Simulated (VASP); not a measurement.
Runs of VASP 6.6.1 on P. The structure is that of space group Pm-3m (No. 221), or close to it. The cells are those of the table. This isn't the form of P at room conditions, which is orthorhombic.

```csv
cell,gap on the mesh (eV),pressure (GPa)
"a = 2.387 Å, 1 atom",none,(a)
"a = 2.364 Å, 1 atom",none,11.9
"a = 2.412 Å, 1 atom",none,2.6
"a = 2.432 Å, 1 atom",none,-0.3
```

Alike in all rows: task single point; level r2SCAN+rVV10; potentials or basis VASP PAW PBE potentials, release 64 (P); no spin polarisation; k mesh 18 × 18 × 18; cutoff (eV) 550; smearing gaussian 0.1 eV.

Fill in the values left out.

(a) 7.0.

Caveats: the PAW data sets were made with another functional, which shifts forces and pressure a little; an odd number of electrons without spin polarisation forces a metal; a magnetic or distorted state may lie lower; the cell stands under pressure (at least some runs).

A gap of «none» marks levels without a gap at the run's occupations.

Time and hardware: 3 timed runs behind this needed 49 to 71 s of wall time each, on one MPI rank of Intel Xeon 8481C. Launch command: `mpirun -np 1 vasp_std > vasp.out`. The hosts were shared with other jobs, which can slow a run.
